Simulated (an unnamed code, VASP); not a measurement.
**ScC6 in VASP and in the unnamed code**

```
CELL_PARAMETERS angstrom
3.83788 0.00000 0.00000
0.00000 2.29284 3.90642
0.00000 -2.29284 3.90642
ATOMIC_POSITIONS crystal
Sc 0.50000 0.47671 0.47671
C 0.69300 0.90808 0.58443
C 0.30700 0.58443 0.90808
C 0.69300 0.58443 0.90808
C 0.30700 0.90808 0.58443
C 0.00000 0.40430 0.09307
C 0.00000 0.09307 0.40430
```

Alike in both runs: task relaxation of cell and atoms; functional PBE; k mesh 10 × 10 × 10; occupations gaussian, width 0.1 eV; no spin polarisation.

|  | VASP | unnamed code |
| --- | --- | --- |
| version | VASP 6.6.1 | unnamed code |
| potentials or method | VASP PAW PBE potentials, release 64 (Sc_sv, C) | scalar-relativistic, plane waves, PAW |
| plane-wave cutoff (eV) | 600 | 420 |
| valence electrons in the cell | 35 | 35 |

The unnamed code gave:

| Quantity | Value |
| --- | --- |
| gap on the k mesh at the Fermi level, each at its own relaxed structure (eV) | none |
| relaxed volume (Å³/atom) | 9.81 |
| relaxed length of the cell vector where the two differ most in proportion (Å) | 4.525 |

Question: What did VASP give for the same quantities?

Answer: gap on the k mesh at the Fermi level, each at its own relaxed structure (eV): none; relaxed volume (Å³/atom): 9.83; relaxed length of the cell vector where the two differ most in proportion (Å): 4.528.

A gap of «none» marks a metal or a gap that the smearing closes.

Time and hardware:

|  | VASP | unnamed code |
| --- | --- | --- |
| wall time | not given | 7.5 min |
| run on | 1 core | 1 thread |
| processor | Intel Xeon 8259CL | Arm Neoverse N1 |
| launch command | `mpirun -np 1 vasp_std > vasp.out` | `dft run input.yaml --threads 1 --pin off --max-ram 2560MiB --backend cpu --events-out ev --progress --plain --runs-dir out` |

Each run was timed once on a host shared with other jobs, which can slow it. The unnamed code's time covers its whole relaxation, of 6 steps. The unnamed code was a development build. These times show the scale of the cost.
